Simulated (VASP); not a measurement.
# ZnO2 (R-3) in VASP: notebook

Runs on ZnO2. Level: PBEsol. Tasks: single point.

Program: VASP 6.6.1. These are calculated values, not measurements. Logs are shortened: lines on timing, memory, paths and dates and some standing lists are left out, and cuts for length are marked.

### 1 The cell of the first run

The structure is trigonal, space group R-3 (No. 148). Conventional cell: a = 6.727 Å, b = 6.727 Å, c = 9.302 Å, α = 90.00°, β = 90.00°, γ = 120.00°. Zn (site symmetry -1) has 6 O at 2.08 to 2.22 Å within 2.8 Å. Zn (site symmetry -3) has 6 O at 2.13 Å within 2.8 Å. O (site symmetry 1) has 1 O at 1.46 Å within 2.0 Å. Within 2.2 Å of O (site symmetry 3) lie 1 O at 1.63 Å and 3 Zn at 2.08 Å.

### 2 Single point, PBEsol (10.13 Å³/atom)

Contents of INCAR:

```
SYSTEM = ZnO2
PREC     = Accurate       ! precision mode
ENCUT    = 600            ! plane-wave cutoff, eV
EDIFF    = 1E-6           ! SCF threshold, eV
ISMEAR   = 0              ! smearing method
SIGMA    = 0.05           ! smearing width, eV
LREAL    = .False.        ! projectors in reciprocal space
LASPH    = .True.         ! aspherical terms in the spheres
NELM     = 120            ! most SCF steps
ALGO     = Normal         ! electronic algorithm
ISIF     = 2              ! what is computed and relaxed
LWAVE    = .False.        ! write WAVECAR
LCHARG   = .False.        ! write CHGCAR
GGA      = PS             ! functional
NBANDS   = 60             ! bands
GGA_COMPAT= .False.
```

Contents of KPOINTS:

```
Automatic mesh
0
Gamma
  6 6 6
  0 0 0
```

Contents of POSCAR:

```
ZnO2
1.0
    4.9615949557      0.2045528122      0.2045528122
    0.2045528122      4.9615949557      0.2045528122
    0.2045528122      0.2045528122      4.9615949557
Zn O
4 8
Direct
    0.0000000000      0.5000000000      0.5000000000
    0.5000000000      0.5000000000      0.0000000000
    0.5000000000      0.0000000000      0.5000000000
    0.0000000000      0.0000000000      0.0000000000
    0.4125424087      0.0874575913      0.9125424087
    0.0874575913      0.9125424087      0.4125424087
    0.9125424087      0.4125424087      0.0874575913
    0.5874575913      0.5874575913      0.5874575913
    0.4125424087      0.4125424087      0.4125424087
    0.0874575913      0.5874575913      0.9125424087
    0.9125424087      0.0874575913      0.5874575913
    0.5874575913      0.9125424087      0.0874575913
```

Potentials or basis: VASP PAW PBE potentials, release 64 (Zn, O).

Run with:

```sh
$ cat potpaw_PBE.64/Zn/POTCAR potpaw_PBE.64/O/POTCAR > POTCAR
$ mpirun -np 1 vasp_std > vasp.out
```

OUTCAR:

```text
SYSTEM = ZnO2
   PREC = Accurate
   ENCUT = 600
   EDIFF = 1E-6
   ISMEAR = 0
   LREAL = .False.
   LASPH = .True.
   NELM = 120
   ISIF = 2
   GGA = PS

 ion  position               nearest neighbor table
   1  0.000  0.500  0.500-   8 2.08   9 2.08   6 2.13  11 2.13  10 2.22   7 2.22
   2  0.500  0.500  0.000-   8 2.08   9 2.08   7 2.13  10 2.13   5 2.22  12 2.22
   3  0.500  0.000  0.500-   8 2.08   9 2.08   5 2.13  12 2.13  11 2.22   6 2.22
   4  0.000  0.000  0.000-   5 2.13   6 2.13   7 2.13  10 2.13  11 2.13  12 2.13
   5  0.413  0.087  0.913-  12 1.46   4 2.13   3 2.13   2 2.22
   6  0.087  0.913  0.413-  11 1.46   4 2.13   1 2.13   3 2.22
   7  0.913  0.413  0.087-  10 1.46   4 2.13   2 2.13   1 2.22
   8  0.587  0.587  0.587-   9 1.63   2 2.08   3 2.08   1 2.08
   9  0.413  0.413  0.413-   8 1.63   2 2.08   3 2.08   1 2.08
  10  0.087  0.587  0.913-   7 1.46   4 2.13   2 2.13   1 2.22
  11  0.913  0.087  0.587-   6 1.46   4 2.13   1 2.13   3 2.22
  12  0.587  0.913  0.087-   5 1.46   4 2.13   3 2.13   2 2.22

  LATTYP: Found a trigonal (rhomboedric) cell.
 ALAT       =     4.9700209467
 COS(alpha) =     0.0838690409

  Lattice vectors:

 A1 = (   4.9615949557,   0.2045528122,   0.2045528122)
 A2 = (   0.2045528122,   4.9615949557,   0.2045528122)
 A3 = (   0.2045528122,   0.2045528122,   4.9615949557)

Analysis of symmetry for initial positions (statically):
=====================================================================
 Subroutine PRICEL returns:
 Original cell was already a primitive cell.

 Routine SETGRP: Setting up the symmetry group for a
 trigonal (rhombohedral) supercell.

 Subroutine GETGRP returns: Found  6 space group operations
 (whereof  6 operations were pure point group operations)
 out of a pool of 12 trial point group operations.

The static configuration has the point symmetry S_6 .

Analysis of symmetry for dynamics (positions and initial velocities):
=====================================================================
 Subroutine PRICEL returns:
 Original cell was already a primitive cell.

 Routine SETGRP: Setting up the symmetry group for a
 trigonal (rhombohedral) supercell.

 Subroutine GETGRP returns: Found  6 space group operations
 (whereof  6 operations were pure point group operations)
 out of a pool of 12 trial point group operations.

The dynamic configuration has the point symmetry S_6 .

 Subroutine INISYM returns: Found  6 space group operations
 (whereof  6 operations are pure point group operations),
 and found     1 'primitive' translations

----------------------------------------------------------------------------------------

                                     Primitive cell

  volume of cell :     121.5360

  direct lattice vectors                    reciprocal lattice vectors
     4.961594956  0.204552812  0.204552812     0.202208256 -0.008006404 -0.008006404
     0.204552812  4.961594956  0.204552812    -0.008006404  0.202208256 -0.008006404
     0.204552812  0.204552812  4.961594956    -0.008006404 -0.008006404  0.202208256

  length of vectors
     4.970020947  4.970020947  4.970020947     0.202525021  0.202525021  0.202525021

  position of ions in fractional coordinates (direct lattice)
     0.000000000  0.500000000  0.500000000
     0.500000000  0.500000000  0.000000000
     0.500000000  0.000000000  0.500000000
     0.000000000  0.000000000  0.000000000
     0.412542409  0.087457591  0.912542409
     0.087457591  0.912542409  0.412542409
     0.912542409  0.412542409  0.087457591
     0.587457591  0.587457591  0.587457591
     0.412542409  0.412542409  0.412542409
     0.087457591  0.587457591  0.912542409
     0.912542409  0.087457591  0.587457591
     0.587457591  0.912542409  0.087457591

  ion indices of the primitive-cell ions
   primitive index   ion index
                 1           1
                 2           2
                 3           3
                 4           4
                 5           5
                 6           6
                 7           7
                 8           8
                 9           9
                10          10
                11          11
                12          12

----------------------------------------------------------------------------------------

 KPOINTS: Automatic mesh

Automatic generation of k-mesh.
 Grid dimensions read from file:
 generate k-points for:    6    6    6

 Generating k-lattice:

  Cartesian coordinates                     Fractional coordinates (reciprocal lattice)
     0.033701376 -0.001334401 -0.001334401     0.166666667 -0.000000000 -0.000000000
    -0.001334401  0.033701376 -0.001334401    -0.000000000  0.166666667 -0.000000000
    -0.001334401 -0.001334401  0.033701376    -0.000000000 -0.000000000  0.166666667

  Length of vectors
     0.033754170  0.033754170  0.033754170

  Shift w.r.t. Gamma in fractional coordinates (k-lattice)
     0.000000000  0.000000000  0.000000000

 Subroutine IBZKPT returns following result:
 ===========================================

 Found     40 irreducible k-points:

 Following reciprocal coordinates:
            Coordinates               Weight
  0.000000  0.000000  0.000000      1.000000
  0.166667 -0.000000 -0.000000      6.000000
  0.333333 -0.000000 -0.000000      6.000000
  0.500000 -0.000000 -0.000000      3.000000
  0.166667  0.166667 -0.000000      6.000000
  0.333333  0.166667 -0.000000      6.000000
[... 16 lines left out ...]
  0.333333  0.333333  0.166667      6.000000
  0.500000  0.333333  0.166667      6.000000
 [... further k-points ...]
   k-points           NKPTS =     40   k-points in BZ     NKDIM =     40   number of bands    NBANDS=     60
   number of dos      NEDOS =    301   number of ions     NIONS =     12
   total plane-waves  NPLWV =  64000
   dimension x,y,z NGX =    40 NGY =   40 NGZ =   40
   dimension x,y,z NGXF=    80 NGYF=   80 NGZF=   80
   ions per type =               4   8
   NGX,Y,Z   is equivalent  to a cutoff of  13.38, 13.38, 13.38 a.u.
   NGXF,Y,Z  is equivalent  to a cutoff of  26.76, 26.76, 26.76 a.u.
 SYSTEM =  ZnO2
   PREC   = accura    normal or accurate (medium, high low for compatibility)
   ISTART =      0    job   : 0-new  1-cont  2-samecut
   ICHARG =      2    charge: 1-file 2-atom 10-const
   ISPIN  =      1    spin polarized calculation?
   LNONCOLLINEAR =      F non collinear calculations
   LSORBIT =      F    spin-orbit coupling
   LASPH  =      T    aspherical Exc in radial PAW
   ENCUT  =  600.0 eV  44.10 Ry    6.64 a.u.   9.93  9.93  9.93*2*pi/ulx,y,z
   NELM   =    120;   NELMIN=  2; NELMDL= -5     # of ELM steps
   EDIFF  = 0.1E-05   stopping-criterion for ELM
   LREAL  =      F    real-space projection
   EDIFFG = 0.1E-04   stopping-criterion for IOM
   NSW    =      0    number of steps for IOM
   IBRION =     -1    ionic relax: 0-MD 1-quasi-New 2-CG
   NFREE  =      0    steps in history (QN), initial steepest desc. (CG)
   ISIF   =      2    stress and relaxation
   ISYM   =      2    0-nonsym 1-usesym 2-fastsym
   POTIM  = 0.5000    time-step for ionic-motion
   TEBEG  =    0.0;   TEEND  =   0.0 temperature during run
   PSTRESS=    0.0 pullay stress
   NELECT =      96.0000    total number of electrons
   NUPDOWN=      -1.0000    fix difference up-down
   EMIN   =  10.00;   EMAX   =-10.00  energy-range for DOS
   EFERMI =   0.00;   METHOD = LEGACY
   ISMEAR =     0;   SIGMA  =   0.05  broadening in eV -4-tet -1-fermi 0-gaus
   EFERMI_NEDOS =   21; number of points for ismear=-14 and -15
   IALGO  =     38    algorithm
   IMIX   =      4    mixing-type and parameters
     AMIX     =   0.40;   BMIX     =  1.00
     AMIX_MAG =   1.60;   BMIX_MAG =  1.00
  volume/ion in A,a.u.               =      10.13        68.35
  Fermi-wavevector in a.u.,A,eV,Ry     =   1.513318  2.859757 31.159138  2.290132
  Thomas-Fermi vector in A             =   2.623125
   LORBIT       =      0    0 simple, 1 ext, 2 COOP (PROOUT), +10 PAW based schemes
   GGA     = PS    functional components
   LHFCALC =     F    Hartree Fock is set to
   AEXX    =    0.0000 exact exchange contribution
   IVDW    =     0    specifies the selected vdW correction
   LEPSILON=     F    determine dielectric tensor
   LRPA    =     F    only Hartree local field effects (RPA)
 non-spin polarized calculation
 Gauss-broadening in eV      SIGMA  =   0.05
  energy-cutoff  :      600.00
  volume of cell :      121.54
 maximum number of plane-waves:      4088
   NGX = 19   NGY = 19   NGZ = 19

 number of electron      95.9999978 magnetization

 Free energy of the ion-electron system (eV)
  ---------------------------------------------------
  ext. energy  EPLUGINS =         0.00000000
  ---------------------------------------------------
  free energy    TOTEN  =       -56.63372317 eV

  energy without entropy =      -56.63372317  energy(sigma->0) =      -56.63372317

 E-fermi :   2.9645     XC(G=0): -11.6618

 val. band max:        2.7411020815   @ k =   0.0000   0.0000   0.0000
 cond. band min:       3.1744449165   @ k =   0.1667   0.1667   0.1667
 fundamental gap:      0.4333428351
 Fermi energy:         2.9645120485

 k-point     1 :       0.0000    0.0000    0.0000
  band No.  band energies     occupation
      1     -19.6647      2.00000
      2     -19.0886      2.00000
      3     -19.0886      2.00000
      4     -18.2427      2.00000
      5     -14.2111      2.00000
      6     -12.8674      2.00000
[... 52 lines left out ...]
     59      12.1615      0.00000
     60      13.4290      0.00000

 k-point     2 :       0.1667   -0.0000   -0.0000
  band No.  band energies     occupation
      1     -19.6232      2.00000
      2     -19.1161      2.00000
      3     -19.0838      2.00000
      4     -18.2479      2.00000
      5     -14.2280      2.00000
      6     -12.8730      2.00000
[... 1383 lines left out ...]
      4     -18.2544      2.00000
      5     -14.3681      2.00000
      6     -12.9262      2.00000
[... 52 lines left out ...]
     59      11.0597      0.00000
     60      11.7059      0.00000

 [... further k-points ...]

------------------------ aborting loop because EDIFF is reached ----------------------------------------

  FORCE on cell =-STRESS in cart. coord.  units (eV):
  Direction    XX          YY          ZZ          XY          YZ          ZX
  --------------------------------------------------------------------------------------
  -------------------------------------------------------------------------------------
  Total       -4.8992709     -4.8992709     -4.8992709     -5.9417327     -5.9417327     -5.9417327
  in kB      -64.5858086    -64.5858086    -64.5858086    -78.3283094    -78.3283094    -78.3283094
  external PRESSURE =     -64.5858086 kB  Pullay stress =       0.0000000 kB

 VOLUME and BASIS-vectors are now :
 -----------------------------------------------------------------------------
  energy-cutoff  :      600.00
  volume of cell :      121.54
      direct lattice vectors                 reciprocal lattice vectors
     4.961594956  0.204552812  0.204552812     0.202208256 -0.008006404 -0.008006404
     0.204552812  4.961594956  0.204552812    -0.008006404  0.202208256 -0.008006404
     0.204552812  0.204552812  4.961594956    -0.008006404 -0.008006404  0.202208256

 POSITION                                       TOTAL-FORCE (eV/Angst)
 -----------------------------------------------------------------------------------
      0.20455      2.58307      2.58307        -0.000000      0.000000      0.000000
      2.58307      2.58307      0.20455        -0.000000      0.000000      0.000000
      2.58307      0.20455      2.58307        -0.000000      0.000000      0.000000
      0.00000      0.00000      0.00000        -0.000000      0.000000      0.000000
      2.25142      0.70498      4.62994        -0.264255      0.615414     -0.324322
      0.70498      4.62994      2.25142         0.615414     -0.324322     -0.264255
      4.62994      2.25142      0.70498        -0.324322     -0.264255      0.615414
      3.15506      3.15506      3.15506        -0.966696     -0.966696     -0.966696
      2.21564      2.21564      2.21564         0.966696      0.966696      0.966696
      0.74076      3.11928      4.66572         0.324322      0.264255     -0.615414
      4.66572      0.74076      3.11928        -0.615414      0.324322      0.264255
      3.11928      4.66572      0.74076         0.264255     -0.615414      0.324322
 -----------------------------------------------------------------------------------
    total drift:                               -0.000000      0.000000      0.000000

  FREE ENERGIE OF THE ION-ELECTRON SYSTEM (eV)
  ---------------------------------------------------
  free  energy   TOTEN  =       -56.6337231665 eV

  energy  without entropy=      -56.6337231665  energy(sigma->0) =      -56.63372317
```

Wall time 3.9 min (1 thread of Oxide Virtual Turin-like, shared host); peak memory 0.36 GiB.

Results:

```
Free energy            : -56.6337 eV
Pressure               : -6.5 GPa
Largest force          : 1.674 eV/Å
Band gap on the k mesh : 0.43 eV (least direct gap 0.76 eV)
```

Forces in eV/Å, atoms in the order of the input:
```
Zn   0.000  0.000  0.000
Zn   0.000  0.000  0.000
Zn   0.000  0.000  0.000
Zn   0.000  0.000  0.000
O   -0.264  0.615 -0.324
O    0.615 -0.324 -0.264
O   -0.324 -0.264  0.615
O   -0.967 -0.967 -0.967
O    0.967  0.967  0.967
O    0.324  0.264 -0.615
O   -0.615  0.324  0.264
O    0.264 -0.615  0.324
```

Caveat: the cell stands under tension; the PAW data sets were made with another functional, which shifts forces and pressure a little.

### 3 Single point, PBEsol (10.39 Å³/atom)

This run uses another cell than the first one, of 10.39 Å³/atom.

Contents of INCAR:

```
SYSTEM = ZnO2
  PREC = Accurate
  ENCUT = 600
  EDIFF = 1E-6
  ISMEAR = 0
  SIGMA = 0.05
  LREAL = .FALSE.
  LASPH = .TRUE.
  NELM = 120
  ALGO = Normal
  ISIF = 2
  LWAVE = .FALSE.
  LCHARG = .FALSE.
  GGA = PS
  NBANDS = 60
  GGA_COMPAT = .FALSE.
```

Contents of KPOINTS:

```
regular mesh
0
G
  6 6 6
  0 0 0
```

Edit POSCAR of step 2 so:

```diff
@@ -2,5 +2,5 @@
 1.0
-    4.9615949557      0.2045528122      0.2045528122
-    0.2045528122      4.9615949557      0.2045528122
-    0.2045528122      0.2045528122      4.9615949557
+    4.9969819273      0.1019792230      0.1019792230
+    0.1019792230      4.9969819273      0.1019792230
+    0.1019792230      0.1019792230      4.9969819273
 Zn O
```

Potentials or basis: VASP PAW PBE potentials, release 64 (Zn, O).

Run with:

```sh
$ cat potpaw_PBE.64/Zn/POTCAR potpaw_PBE.64/O/POTCAR > POTCAR
$ mpirun -np 1 vasp_std > vasp.out
```

OUTCAR:

```text
SYSTEM = ZnO2
   PREC = Accurate
   ENCUT = 600
   EDIFF = 1E-6
   ISMEAR = 0
   LREAL = .FALSE.
   LASPH = .TRUE.
   NELM = 120
   ISIF = 2
   GGA = PS

 ion  position               nearest neighbor table
   1  0.000  0.500  0.500-   8 2.12   9 2.12   6 2.15  11 2.15  10 2.19   7 2.19
   2  0.500  0.500  0.000-   8 2.12   9 2.12   7 2.15  10 2.15   5 2.19  12 2.19
   3  0.500  0.000  0.500-   8 2.12   9 2.12   5 2.15  12 2.15  11 2.19   6 2.19
   4  0.000  0.000  0.000-   5 2.15   6 2.15   7 2.15  10 2.15  11 2.15  12 2.15
   5  0.413  0.087  0.913-  12 1.49   4 2.15   3 2.15   2 2.19
[... 1745 lines left out ...]
  energy-cutoff  :      600.00
  volume of cell :      124.62
      direct lattice vectors                 reciprocal lattice vectors
     4.996981927  0.101979223  0.101979223     0.200284293 -0.004005686 -0.004005686
     0.101979223  4.996981927  0.101979223    -0.004005686  0.200284293 -0.004005686
     0.101979223  0.101979223  4.996981927    -0.004005686 -0.004005686  0.200284293

 POSITION                                       TOTAL-FORCE (eV/Angst)
 -----------------------------------------------------------------------------------
      0.10198      2.54948      2.54948        -0.000000     -0.000000      0.000000
      2.54948      2.54948      0.10198        -0.000000     -0.000000      0.000000
      2.54948      0.10198      2.54948        -0.000000     -0.000000      0.000000
      0.00000      0.00000      0.00000        -0.000000     -0.000000      0.000000
      2.16345      0.57216      4.61095         0.048042      0.168561      0.021268
      0.57216      4.61095      2.16345         0.168561      0.021268      0.048042
      4.61095      2.16345      0.57216         0.021268      0.048042      0.168561
      3.05533      3.05533      3.05533        -0.716802     -0.716802     -0.716802
      2.14561      2.14561      2.14561         0.716802      0.716802      0.716802
      0.58999      3.03749      4.62879        -0.021268     -0.048042     -0.168561
      4.62879      0.58999      3.03749        -0.168561     -0.021268     -0.048042
      3.03749      4.62879      0.58999        -0.048042     -0.168561     -0.021268
 -----------------------------------------------------------------------------------
    total drift:                                0.000000      0.000000      0.000000

  FREE ENERGIE OF THE ION-ELECTRON SYSTEM (eV)
  ---------------------------------------------------
  free  energy   TOTEN  =       -57.0272018630 eV

  energy  without entropy=      -57.0272018630  energy(sigma->0) =      -57.02720186
```

OSZICAR:

```text
N       E                     dE             d eps       ncg     rms          rms(c)
DAV:   1     0.128750978334E+04    0.12875E+04   -0.49402E+04  4848   0.245E+03
DAV:   2     0.178787406051E+03   -0.11087E+04   -0.10415E+04  4800   0.627E+02
DAV:   3    -0.460462978817E+02   -0.22483E+03   -0.21405E+03  5444   0.239E+02
DAV:   4    -0.614165805017E+02   -0.15370E+02   -0.15104E+02  5576   0.669E+01
DAV:   5    -0.616889981714E+02   -0.27242E+00   -0.27142E+00  5340   0.869E+00    0.189E+01
DAV:   6    -0.572909645143E+02    0.43980E+01   -0.84303E+00  8252   0.500E+01    0.118E+01
DAV:   7    -0.571323283903E+02    0.15864E+00   -0.42290E+00  5280   0.108E+01    0.549E+00
DAV:   8    -0.570514007507E+02    0.80928E-01   -0.64292E-01  6740   0.644E+00    0.140E+00
DAV:   9    -0.570252297788E+02    0.26171E-01   -0.11399E-01  7152   0.511E+00    0.253E-01
DAV:  10    -0.570273273204E+02   -0.20975E-02   -0.25001E-02  5188   0.807E-01    0.160E-01
DAV:  11    -0.570271759900E+02    0.15133E-03   -0.16995E-03  6432   0.341E-01    0.279E-02
DAV:  12    -0.570271981481E+02   -0.22158E-04   -0.16397E-04  6276   0.186E-01    0.163E-02
DAV:  13    -0.570272009333E+02   -0.27853E-05   -0.33374E-05  5312   0.482E-02    0.669E-03
DAV:  14    -0.570272018630E+02   -0.92968E-06   -0.61848E-06  5060   0.198E-02
   1 F= -.57027202E+02 E0= -.57027202E+02  d E =-.111281E-10
```

Wall time 4.6 min (1 thread of Oxide Virtual Turin-like, shared host); peak memory 0.37 GiB.

Results:

| Item | Value |
| --- | --- |
| Free energy | -57.0272 eV |
| Pressure | -10.2 GPa |
| Largest force | 1.242 eV/Å |
| Band gap on the k mesh | 1.28 eV (least direct gap 1.64 eV) |

Forces on the atoms (eV/Å):
```
Zn   0.000  0.000  0.000
Zn   0.000  0.000  0.000
Zn   0.000  0.000  0.000
Zn   0.000  0.000  0.000
O    0.048  0.169  0.021
O    0.169  0.021  0.048
O    0.021  0.048  0.169
O   -0.717 -0.717 -0.717
O    0.717  0.717  0.717
O   -0.021 -0.048 -0.169
O   -0.169 -0.021 -0.048
O   -0.048 -0.169 -0.021
```

Stress tensor (GPa, compression positive):
```
-10.22  -3.89  -3.89
 -3.89 -10.22  -3.89
 -3.89  -3.89 -10.22
```

Caveat: the cell stands under tension; the PAW data sets were made with another functional, which shifts forces and pressure a little. A k mesh can miss the band edges.
